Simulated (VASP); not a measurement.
Here is a VASP 6.6.1 calculation.

Contents of INCAR:

```
SYSTEM = BN
PREC     = Accurate       ! precision mode
ENCUT    = 520            ! plane-wave cutoff, eV
EDIFF    = 1E-6           ! SCF threshold, eV
ISMEAR   = 0              ! smearing method
SIGMA    = 0.02           ! smearing width, eV
LREAL    = .FALSE.        ! projectors in reciprocal space
LASPH    = .TRUE.         ! aspherical terms in the spheres
NELM     = 120            ! most SCF steps
ALGO     = Normal         ! electronic algorithm
ISIF     = 2              ! what is computed and relaxed
LWAVE    = .FALSE.        ! write WAVECAR
LCHARG   = .FALSE.        ! write CHGCAR
LDIPOL   = .TRUE.       
IDIPOL   = 3            
DIPOL    = 0.5 0.5 0.500
GGA      = PE             ! functional
IVDW     = 12             ! dispersion correction
NBANDS   = 11             ! bands
GGA_COMPAT= .FALSE.      
NELMDL   = -8
```

KPOINTS

```
regular mesh
0
G
  12 12 1
  0 0 0
```

File POSCAR:

```
BN
1.0
    2.3200000000      0.0000000000      0.0000000000
   -1.1600000000      2.0091789368      0.0000000000
    0.0000000000      0.0000000000     28.0000000000
B N
1 1
Direct
    0.3333333333      0.6666666667      0.5127500000
    0.6666666667      0.3333333333      0.4872500000
```

Potentials or basis: VASP PAW PBE potentials, release 64 (B, N).

Command:

```bash
$ cat potpaw_PBE.64/B/POTCAR potpaw_PBE.64/N/POTCAR > POTCAR
$ mpirun -np 1 vasp_std > vasp.out
```

Predict the band gap on the k mesh.

zero (bands 4 and 5 overlap by 0.80 eV).

What does it give for the largest force?

7.912 eV/Å.

Forces in eV/Å, atoms in the order of the input:
```
B    0.000  0.000 -7.912
N    0.000  0.000  7.912
```

The PBE+D3(BJ) single point behind this (2 atoms in its input) took 44 s of wall time on one MPI rank of AMD EPYC 7R13 (Zen 3). The host was shared, so the time is rough.
